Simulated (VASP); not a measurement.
Set up this calculation in VASP 6.6.1, as the native input.

| Property | Result |
| --- | --- |
| Task | single point |
| Functional | LDA |
| Potentials or basis | VASP PAW LDA potentials, release 64 (Mg, S) |
| Cutoff | 600 eV |
| k mesh | 4 × 4 × 4 |
| Occupations | gaussian, width 0.1 eV |
| Spin | no spin polarisation |
| Dipole correction | no |
| Further INCAR settings | ALGO = Normal; EDIFF = 1e-06; NBANDS = 16 |

The structure of MgS lies in POSCAR:

```
MgS
1.0
    3.9678902614      0.0000000000      0.0000000000
    0.0000000000      5.6114442217      0.0000000000
    0.0000000000      0.0000000000      3.9405999642
Mg S
2 2
Direct
    0.0000000000      0.0000000000      0.0000000000
    0.5000000000      0.5000000000      0.5000000000
    0.0000000000      0.2500000000      0.5000000000
    0.5000000000      0.7500000000      0.0000000000
```

These files were run (other wordings do the same):

INCAR

```
SYSTEM = MgS
PREC     = Accurate       ! precision mode
ENCUT    = 600            ! plane-wave cutoff, eV
EDIFF    = 1E-6           ! SCF threshold, eV
ISMEAR   = 0              ! smearing method
SIGMA    = 0.1            ! smearing width, eV
LREAL    = .FALSE.        ! projectors in reciprocal space
LASPH    = .TRUE.         ! aspherical terms in the spheres
NELM     = 120            ! most SCF steps
ALGO     = Normal         ! electronic algorithm
ISIF     = 2              ! what is computed and relaxed
LWAVE    = .FALSE.        ! write WAVECAR
LCHARG   = .TRUE.         ! write CHGCAR
GGA      = CA             ! functional
LELF     = .TRUE.         ! ELF
LVHAR    = .TRUE.       
NBANDS   = 16             ! bands
GGA_COMPAT= .FALSE.
```

KPOINTS

```
regular mesh
0
G
  4 4 4
  0 0 0
```

Potentials or basis: VASP PAW LDA potentials, release 64 (Mg, S).

Launch:

```sh
$ cat potpaw_LDA.64/Mg/POTCAR potpaw_LDA.64/S/POTCAR > POTCAR
$ mpirun -np 1 vasp_std > vasp.out
```

Results of the run:

The pressure is -0.4 GPa, the largest force is 0.046 eV/Å and the band gap on the k mesh is 3.35 eV.

Run time: 24 s on 1 thread of Intel Xeon 8481C, on a shared host, peak memory 0.2 GiB.
